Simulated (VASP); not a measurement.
# AlGaAs2 (R3m) in VASP: further runs

AlGaAs2 is run at these levels: LDA; tasks: single point.

Everything below comes from runs of VASP 6.6.1. Logs are shortened: lines on timing, memory, paths and dates and some standing lists are left out, and cuts for length are marked.

**1. The cell of the first run**

Symmetry: R3m, No. 160, trigonal system. The conventional cell has a = 4.011 Å, b = 4.011 Å, c = 19.638 Å, α = 90.00°, β = 90.00°, γ = 120.00°. Al (site symmetry 3m) has 4 As at 2.40 to 2.64 Å within 3.2 Å. Within 3.2 Å of Ga (site symmetry 3m) lie 4 As at 2.45 to 2.48 Å. As (site symmetry 3m) has 3 Ga at 2.45 Å and 1 Al at 2.64 Å within 3.2 Å. Within 3.2 Å of As (site symmetry 3m) lie 3 Al at 2.40 Å and 1 Ga at 2.48 Å.

**2. Single point, LDA**

The input, INCAR:

```
SYSTEM = AlGaAs2
ALGO = Normal
EDIFF = 1E-6
ENCUT = 500
GGA_COMPAT = .FALSE.
ISIF = 2
ISMEAR = 0
LASPH = .TRUE.
LCHARG = .TRUE.
LELF = .TRUE.
LREAL = .FALSE.
LVHAR = .TRUE.
LWAVE = .FALSE.
NBANDS = 21
NELM = 120
PREC = Accurate
SIGMA = 0.05
```

The input, KPOINTS:

```
k-points
0
G
  12 12 12
  0 0 0
```

The input, POSCAR:

```
AlGaAs2
1.0
    2.0056614335      1.1579691685      6.5458783057
   -2.0056614335      1.1579691685      6.5458783057
    0.0000000000     -2.3159383371      6.5458783057
Al Ga As
1 1 2
Direct
    0.9921204856      0.9921204856      0.9921204856
    0.5001972748      0.5001972748      0.5001972748
    0.1265595957      0.1265595957      0.1265595957
    0.6262408079      0.6262408079      0.6262408079
```

Potentials or basis: VASP PAW LDA potentials, release 64 (Al, Ga_d, As).

Run with:

```
$ cat potpaw_LDA.64/Al/POTCAR potpaw_LDA.64/Ga_d/POTCAR potpaw_LDA.64/As/POTCAR > POTCAR
$ mpirun -np 1 vasp_std > vasp.out
```

OUTCAR:

```text
SYSTEM = AlGaAs2
   EDIFF = 1E-6
   ENCUT = 500
   ISIF = 2
   ISMEAR = 0
   LASPH = .TRUE.
   LREAL = .FALSE.
   NELM = 120
   PREC = Accurate

 ion  position               nearest neighbor table
   1  0.992  0.992  0.992-   4 2.40   4 2.40   4 2.40   3 2.64
   2  0.500  0.500  0.500-   3 2.45   3 2.45   3 2.45   4 2.48
   3  0.127  0.127  0.127-   2 2.45   2 2.45   2 2.45   1 2.64
   4  0.626  0.626  0.626-   1 2.40   1 2.40   1 2.40   2 2.48

  LATTYP: Found a trigonal (rhomboedric) cell.
 ALAT       =     6.9434928656
 COS(alpha) =     0.8331257773

  Lattice vectors:

 A1 = (   2.0056614335,   1.1579691685,   6.5458783057)
 A2 = (  -2.0056614335,   1.1579691685,   6.5458783057)
 A3 = (   0.0000000000,  -2.3159383371,   6.5458783057)

Analysis of symmetry for initial positions (statically):
=====================================================================
 Subroutine PRICEL returns:
 Original cell was already a primitive cell.

 Routine SETGRP: Setting up the symmetry group for a
 trigonal (rhombohedral) supercell.

 Subroutine GETGRP returns: Found  6 space group operations
 (whereof  6 operations were pure point group operations)
 out of a pool of 12 trial point group operations.

The static configuration has the point symmetry C_3v.

Analysis of symmetry for dynamics (positions and initial velocities):
=====================================================================
 Subroutine PRICEL returns:
 Original cell was already a primitive cell.

 Routine SETGRP: Setting up the symmetry group for a
 trigonal (rhombohedral) supercell.

 Subroutine GETGRP returns: Found  6 space group operations
 (whereof  6 operations were pure point group operations)
 out of a pool of 12 trial point group operations.

The dynamic configuration has the point symmetry C_3v.

 Subroutine INISYM returns: Found  6 space group operations
 (whereof  6 operations are pure point group operations),
 and found     1 'primitive' translations

----------------------------------------------------------------------------------------

                                     Primitive cell

  volume of cell :      91.2166

  direct lattice vectors                    reciprocal lattice vectors
     2.005661433  1.157969168  6.545878306     0.249294318  0.143930142  0.050922629
    -2.005661433  1.157969168  6.545878306    -0.249294318  0.143930142  0.050922629
     0.000000000 -2.315938337  6.545878306     0.000000000 -0.287860284  0.050922629
[... 83 lines left out ...]
   LNONCOLLINEAR =      F non collinear calculations
   LSORBIT =      F    spin-orbit coupling
   LASPH  =      T    aspherical Exc in radial PAW
   ENCUT  =  500.0 eV  36.75 Ry    6.06 a.u.  12.66 12.66 12.66*2*pi/ulx,y,z
   NELM   =    120;   NELMIN=  2; NELMDL= -5     # of ELM steps
   EDIFF  = 0.1E-05   stopping-criterion for ELM
   LREAL  =      F    real-space projection
   EDIFFG = 0.1E-04   stopping-criterion for IOM
   NSW    =      0    number of steps for IOM
   IBRION =     -1    ionic relax: 0-MD 1-quasi-New 2-CG
   NFREE  =      0    steps in history (QN), initial steepest desc. (CG)
   ISIF   =      2    stress and relaxation
   ISYM   =      2    0-nonsym 1-usesym 2-fastsym
   POTIM  = 0.5000    time-step for ionic-motion
   TEBEG  =    0.0;   TEEND  =   0.0 temperature during run
   PSTRESS=    0.0 pullay stress
   NELECT =      26.0000    total number of electrons
   NUPDOWN=      -1.0000    fix difference up-down
   EMIN   =  10.00;   EMAX   =-10.00  energy-range for DOS
   EFERMI =   0.00;   METHOD = LEGACY
   ISMEAR =     0;   SIGMA  =   0.05  broadening in eV -4-tet -1-fermi 0-gaus
   EFERMI_NEDOS =   21; number of points for ismear=-14 and -15
   IALGO  =     38    algorithm
   IMIX   =      4    mixing-type and parameters
     AMIX     =   0.40;   BMIX     =  1.00
     AMIX_MAG =   1.60;   BMIX_MAG =  1.00
  volume/ion in A,a.u.               =      22.80       153.89
  Fermi-wavevector in a.u.,A,eV,Ry     =   1.077394  2.035980 15.793351  1.160779
  Thomas-Fermi vector in A             =   2.213305
   LORBIT       =      0    0 simple, 1 ext, 2 COOP (PROOUT), +10 PAW based schemes
   GGA     = CA    functional components
   LHFCALC =     F    Hartree Fock is set to
   AEXX    =    0.0000 exact exchange contribution
   IVDW    =     0    specifies the selected vdW correction
   LEPSILON=     F    determine dielectric tensor
   LRPA    =     F    only Hartree local field effects (RPA)
 non-spin polarized calculation
 Gauss-broadening in eV      SIGMA  =   0.05
  energy-cutoff  :      500.00
  volume of cell :       91.22
 maximum number of plane-waves:      2352
 NGX is ok and might be reduce to    54
   NGX = 25   NGY = 25   NGZ = 25

 number of electron      26.0000001 magnetization

 Free energy of the ion-electron system (eV)
  ---------------------------------------------------
  ext. energy  EPLUGINS =         0.00000000
  ---------------------------------------------------
  free energy    TOTEN  =       -19.99670091 eV

  energy without entropy =      -19.99670091  energy(sigma->0) =      -19.99670091

 E-fermi :   4.2444     XC(G=0):  -9.5639

 val. band max:        4.0248065627   @ k =   0.0000   0.0000   0.0000
 cond. band min:       4.5580380207   @ k =   0.0000   0.0000   0.0000
 fundamental gap:      0.5332314580
 Fermi energy:         4.2443975627

 k-point     1 :       0.0000    0.0000    0.0000
  band No.  band energies     occupation
      1     -10.9107      2.00000
      2     -10.8538      2.00000
      3     -10.8538      2.00000
      4     -10.7915      2.00000
      5     -10.7915      2.00000
      6      -8.5925      2.00000
[... 565 lines left out ...]
     20      11.3365      0.00000
     21      12.0112      0.00000

 [... further k-points ...]
[... 5 lines left out ...]
  --------------------------------------------------------------------------------------
  -------------------------------------------------------------------------------------
  Total       -0.1204674     -0.1204674     -2.0035659      0.0000000      0.0000000      0.0000000
  in kB       -2.1159549     -2.1159549    -35.1917142      0.0000000      0.0000000      0.0000000
  external PRESSURE =     -13.1412080 kB  Pullay stress =       0.0000000 kB

 VOLUME and BASIS-vectors are now :
 -----------------------------------------------------------------------------
  energy-cutoff  :      500.00
  volume of cell :       91.22
      direct lattice vectors                 reciprocal lattice vectors
     2.005661433  1.157969168  6.545878306     0.249294318  0.143930142  0.050922629
    -2.005661433  1.157969168  6.545878306    -0.249294318  0.143930142  0.050922629
     0.000000000 -2.315938337  6.545878306     0.000000000 -0.287860284  0.050922629

 POSITION                                       TOTAL-FORCE (eV/Angst)
 -----------------------------------------------------------------------------------
      0.00000     -0.00000     19.48290         0.000000     -0.000000      1.391241
      0.00000     -0.00000      9.82269         0.000000      0.000000     -0.024043
      0.00000     -0.00000      2.48533         0.000000      0.000000     -0.777136
      0.00000     -0.00000     12.29789         0.000000      0.000000     -0.590062
 -----------------------------------------------------------------------------------
    total drift:                               -0.000000      0.000000      0.000172

  FREE ENERGIE OF THE ION-ELECTRON SYSTEM (eV)
  ---------------------------------------------------
  free  energy   TOTEN  =       -19.9967009063 eV

  energy  without entropy=      -19.9967009063  energy(sigma->0) =      -19.99670091
```

OSZICAR:

```text
N       E                     dE             d eps       ncg     rms          rms(c)
DAV:   1     0.145622047518E+03    0.14562E+03   -0.11025E+04  8071   0.132E+03
DAV:   2    -0.410878319251E+01   -0.14973E+03   -0.14212E+03  8800   0.327E+02
DAV:   3    -0.200692419003E+02   -0.15960E+02   -0.15750E+02  9757   0.865E+01
DAV:   4    -0.205311450582E+02   -0.46190E+00   -0.46115E+00  9892   0.155E+01
DAV:   5    -0.205409050674E+02   -0.97600E-02   -0.97582E-02  9641   0.214E+00    0.449E+00
DAV:   6    -0.200979513229E+02    0.44295E+00   -0.55699E-01 12345   0.840E+00    0.261E+00
DAV:   7    -0.200026545907E+02    0.95297E-01   -0.27955E-01  9225   0.249E+00    0.718E-01
DAV:   8    -0.199967880316E+02    0.58666E-02   -0.20445E-02  9312   0.144E+00    0.203E-01
DAV:   9    -0.199966908774E+02    0.97154E-04   -0.20990E-03 10345   0.412E-01    0.820E-02
DAV:  10    -0.199966869336E+02    0.39438E-05   -0.14416E-04 10876   0.980E-02    0.375E-02
DAV:  11    -0.199967013833E+02   -0.14450E-04   -0.27481E-05 10570   0.535E-02    0.891E-03
DAV:  12    -0.199967009063E+02    0.47702E-06   -0.20456E-06  8252   0.119E-02
   1 F= -.19996701E+02 E0= -.19996701E+02  d E =-.685715E-13
```

It took 16 min on 1 thread of AMD EPYC 9755, shared host; peak memory 0.52 GiB.

Results:

```
Free energy            : -19.9967 eV
Pressure               : -1.3 GPa
Largest force          : 1.391 eV/Å
Band gap on the k mesh : 0.53 eV
```

Forces on the atoms (eV/Å):
```
Al   0.000  0.000  1.391
Ga   0.000  0.000 -0.024
As   0.000  0.000 -0.777
As   0.000  0.000 -0.590
```

Levels at points of the mesh, in eV from the valence-band top:
| k point | band 9 | band 10 | band 11 | band 12 | band 13 | band 14 | band 15 | band 16 | band 17 | band 18 |
| --- | --- | --- | --- | --- | --- | --- | --- | --- | --- | --- |
| (0.00, 0.00, 0.00) | -1.53 | -1.53 | -0.31 | -0.31 | 0.00 | 0.53 | 1.19 | 3.54 | 3.68 | 3.68 |
| (0.50, 0.00, 0.00) | -5.87 | -3.21 | -2.87 | -2.53 | -1.95 | 1.56 | 2.15 | 4.42 | 4.59 | 5.87 |
| (0.50, 0.50, 0.00) | -6.25 | -2.87 | -2.62 | -1.41 | -1.01 | 0.97 | 1.10 | 1.63 | 4.12 | 4.62 |
| (0.50, 0.50, 0.50) | -3.48 | -1.41 | -1.41 | -0.57 | -0.57 | 1.16 | 1.67 | 4.07 | 4.07 | 4.52 |

Caveat: semilocal functionals underestimate gaps, and a narrow one can read as zero; forces of over 1 eV/Å act on the atoms, so gaps and moduli don't describe the material at rest.

**3. Single point, LDA**

The input, INCAR:

```
  ALGO = Normal
  EDIFF = 1E-6
  ENCUT = 500
  GGA = CA
  GGA_COMPAT = False
  ISIF = 2
  ISMEAR = -1
  LASPH = True
  LCHARG = False
  LREAL = False
  LWAVE = False
  NBANDS = 21
  NELM = 120
  PREC = Accurate
  SIGMA = 0.05
```

The input, KPOINTS:

```
k-points
0
Gamma
  12 12 12
```

The input, POSCAR:

```
AlGaAs2
1.0
    2.0056614335      1.1579691685      6.5458783057
   -2.0056614335      1.1579691685      6.5458783057
    0.0000000000     -2.3159383371      6.5458783057
Al Ga As
1 1 2
Direct
    0.9972127485      0.9972127485      0.9972127485
    0.5001517249      0.5001517249      0.5001517249
    0.1254160252      0.1254160252      0.1254160252
    0.6255928893      0.6255928893      0.6255928893
```

Potentials or basis: VASP PAW LDA potentials, release 64 (Al, Ga_d, As).

Run with:

```
$ cat potpaw_LDA.64/Al/POTCAR potpaw_LDA.64/Ga_d/POTCAR potpaw_LDA.64/As/POTCAR > POTCAR
$ mpirun -np 1 vasp_std > vasp.out
```

It took 19 min on 1 thread of AMD EPYC 9755, shared host; peak memory 0.53 GiB.

The run converged. Its results:

| Item | Value |
| --- | --- |
| Free energy | -20.1150 eV |
| Pressure | -1.7 GPa |
| Largest force | 0.552 eV/Å |
| Band gap on the k mesh | 0.67 eV |

Forces in eV/Å, atoms in the order of the input:
```
Al   0.000  0.000  0.552
Ga   0.000  0.000 -0.001
As   0.000  0.000 -0.289
As   0.000  0.000 -0.263
```

Stress tensor (GPa, compression positive):
```
-1.24  0.00  0.00
 0.00 -1.24  0.00
 0.00  0.00 -2.53
```

Levels at points of the mesh, in eV from the valence-band top:
| k point | band 10 | band 11 | band 12 | band 13 | band 14 | band 15 | band 16 | band 17 |
| --- | --- | --- | --- | --- | --- | --- | --- | --- |
| (0.00, 0.00, 0.00) | -1.15 | -0.11 | -0.11 | 0.00 | 0.67 | 1.59 | 3.81 | 3.88 |
| (0.50, 0.00, 0.00) | -3.11 | -2.88 | -2.07 | -1.83 | 2.00 | 2.29 | 4.71 | 4.80 |
| (0.50, 0.50, 0.00) | -2.55 | -2.47 | -1.13 | -0.99 | 1.17 | 1.26 | 1.94 | 4.45 |
| (0.50, 0.50, 0.50) | -0.94 | -0.94 | -0.48 | -0.48 | 1.41 | 2.04 | 4.45 | 4.45 |

Caveat: semilocal functionals underestimate gaps, and a narrow one can read as zero.
